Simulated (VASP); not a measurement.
# CoSi (WC type): single point with PBE

Crystal: CoSi (WC type).

```
Co Si
1.0
     2.29112    0.00000    0.00000
    -1.14556    1.98416    0.00000
     0.00000    0.00000    3.24715
Co Si
1 1
Direct
  0.00000 0.00000 0.00000
  0.33333 0.66667 0.50000
```

```json
{
  "Program": "VASP 6.6.1",
  "Task": "single point",
  "Functional": "PBE",
  "Potentials or basis": "VASP PAW PBE potentials, release 64 (Co, Si)",
  "Cutoff": "520 eV",
  "k mesh": "17 × 17 × 15",
  "Occupations": "fermi-dirac, width 0.05 eV",
  "Spin": "no spin polarisation"
}
```

```yaml
Pressure: 211.7 GPa
Band_gap_on_the_k_mesh: zero (an odd number of electrons rules out a gap without spin polarisation)
```

Stress tensor (GPa, compression positive):
```
210.88   0.00   0.00
  0.00 210.88   0.00
  0.00   0.00 213.27
```

Levels at points of the mesh, in eV from the Fermi level:
| k point | band 3 | band 4 | band 5 | band 6 | band 7 | band 8 | band 9 | band 10 | band 11 | band 12 |
| --- | --- | --- | --- | --- | --- | --- | --- | --- | --- | --- |
| (0.00, 0.00, 0.00) | -4.95 | -3.12 | -3.12 | -1.72 | -1.72 | 4.09 | 13.71 | 13.71 | 17.30 | 17.30 |

Run time: 52 s on 1 thread of Intel Xeon 8259CL, with other jobs on the host, peak memory 0.18 GiB.

Caveat: the cell stands under pressure; the run has no spin polarisation. Spin polarisation is off, so any magnetic state and its effect on volume and gap are missing.
